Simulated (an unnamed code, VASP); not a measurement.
## TiAl19 in VASP and in the unnamed code

File INCAR:

```
PREC = Accurate
ENCUT = 400
EDIFF = 1E-6
ISMEAR = 1
SIGMA = 0.1
LREAL = F
LASPH = T
NELM = 120
ALGO = Normal
ISIF = 2
LWAVE = F
LCHARG = F
LDIPOL = T
IDIPOL = 3
DIPOL = 0.5 0.5 0.500
GGA = PE
IVDW = 12
NBANDS = 50
GGA_COMPAT = F
NELMDL = -8
```

The input KPOINTS:

```
regular mesh
0
Gamma
  9 9 1
```

POSCAR

```
TiAl19
1.0
    5.7145624455      0.0000000290      0.0000000000
   -2.8572812479      4.9489562348      0.0000000000
    0.0000000000      0.0000000000     21.3318491085
Al Ti
19 1
Direct
    0.0000427399      0.0000213700      0.2814745949
    0.0000000000      0.5000000000      0.2788031379
    0.4999786300      1.0000213700      0.2814745949
    0.4999786300      0.4999572601      0.2814745949
    0.3333333333      0.1666666667      0.3912844344
    0.3304560509      0.6652280254      0.3903190390
    0.8347719746      0.1695439491      0.3903190390
    0.8347719746      0.6652280254      0.3903190390
    0.6658939261      0.3329469630      0.4991673456
    0.6666666667      0.8333333333      0.4986777644
    0.1670530370      0.3329469630      0.4991673456
    0.1670530370      0.8341060739      0.4991673456
    0.0030339808      0.0015169904      0.6092065204
    0.4984830096      0.4969660192      0.6092065204
    0.4984830096      0.0015169904      0.6092065204
    0.3297954936      0.6648977468      0.7191833635
    0.3333333333      0.1666666667      0.7276766888
    0.8351022532      0.6648977468      0.7191833635
    0.8351022532      0.1702045064      0.7191833635
    0.0000000000      0.5000000000      0.6054865356
```

Input for the unnamed code:

```yaml
crystal:
  lattice:
    - [5.7145624455, 2.9e-08, 0.0]
    - [-2.8572812479, 4.9489562348, 0.0]
    - [0.0, 0.0, 21.3318491085]
  atoms:
    - { symbol: Al, position: [4.27399e-05, 2.137e-05, 0.2814745949] }
    - { symbol: Al, position: [0.0, 0.5, 0.2788031379] }
    - { symbol: Al, position: [0.49997863, 1.00002137, 0.2814745949] }
    - { symbol: Al, position: [0.49997863, 0.4999572601, 0.2814745949] }
    - { symbol: Al, position: [0.3333333333, 0.1666666667, 0.3912844344] }
    - { symbol: Al, position: [0.3304560509, 0.6652280254, 0.390319039] }
    - { symbol: Al, position: [0.8347719746, 0.1695439491, 0.390319039] }
    - { symbol: Al, position: [0.8347719746, 0.6652280254, 0.390319039] }
    - { symbol: Al, position: [0.6658939261, 0.332946963, 0.4991673456] }
    - { symbol: Al, position: [0.6666666667, 0.8333333333, 0.4986777644] }
    - { symbol: Al, position: [0.167053037, 0.332946963, 0.4991673456] }
    - { symbol: Al, position: [0.167053037, 0.8341060739, 0.4991673456] }
    - { symbol: Ti, position: [0.0, 0.5, 0.6054865356] }
    - { symbol: Al, position: [0.0030339808, 0.0015169904, 0.6092065204] }
    - { symbol: Al, position: [0.4984830096, 0.4969660192, 0.6092065204] }
    - { symbol: Al, position: [0.4984830096, 0.0015169904, 0.6092065204] }
    - { symbol: Al, position: [0.3297954936, 0.6648977468, 0.7191833635] }
    - { symbol: Al, position: [0.3333333333, 0.1666666667, 0.7276766888] }
    - { symbol: Al, position: [0.8351022532, 0.6648977468, 0.7191833635] }
    - { symbol: Al, position: [0.8351022532, 0.1702045064, 0.7191833635] }
basis:
  ecutwfc: 420
kpoints:
  mp_grid: { grid: [9, 9, 1] }
hamiltonian:
  xc: pbe
  dispersion: d3bj
  pseudopotentials: { kind: paw, paw: { folder: soft_1 } }
scf:
  occupations: { method: methfessel_paxton, width: 0.1 }
  n_extra_bands: 12
  max_iter: 160
output:
  forces: true
  eigenvalues: true
  write_density: true
  write_potential: true
  elf: true
  volumetric_format: npy
efield:
  axis: 3
  dipole_correction: true
```

Alike in both runs: task single point; functional PBE; dispersion D3(BJ); k mesh 9 × 9 × 1; occupations methfessel-paxton of order 1, width 0.1 eV; no spin polarisation.

```csv
,VASP,unnamed code
version,VASP 6.6.1,unnamed code
potentials or method,"VASP PAW PBE potentials, release 64 (Al, Ti_sv), cutoff 400 eV","scalar-relativistic, plane waves, PAW"
valence electrons in the cell,69,69
```

|  | VASP | unnamed code | unnamed code less VASP |
| --- | --- | --- | --- |
| gap on the k mesh at the Fermi level (eV) | none | none | - |
| rms of the force components (eV/Å) | 0.038 | 0.038 | +0.0001 |

A gap of «none» marks a metal or a gap that the smearing closes. The unnamed code's warnings: vacuum density over bound, xc potential rough in thin density.

Cost of the runs:

|  | VASP | unnamed code |
| --- | --- | --- |
| wall time | not given | 6.7 s |
| run on | 1 core | 4 threads |
| processor | Intel Xeon 6975P-C | Intel Xeon 6975P-C (Granite Rapids) |
| launch command | `mpirun -np 1 vasp_std > vasp.out` | `dft run input.yaml --threads 4 --pin off --max-ram 10240MiB --backend cpu --events-out ev --progress --plain --runs-dir out` |

Each time is that of a single run on a shared host, so it is rough. A run may also have computed things that aren't shown. The unnamed code was a development build. These times show the scale of the cost.
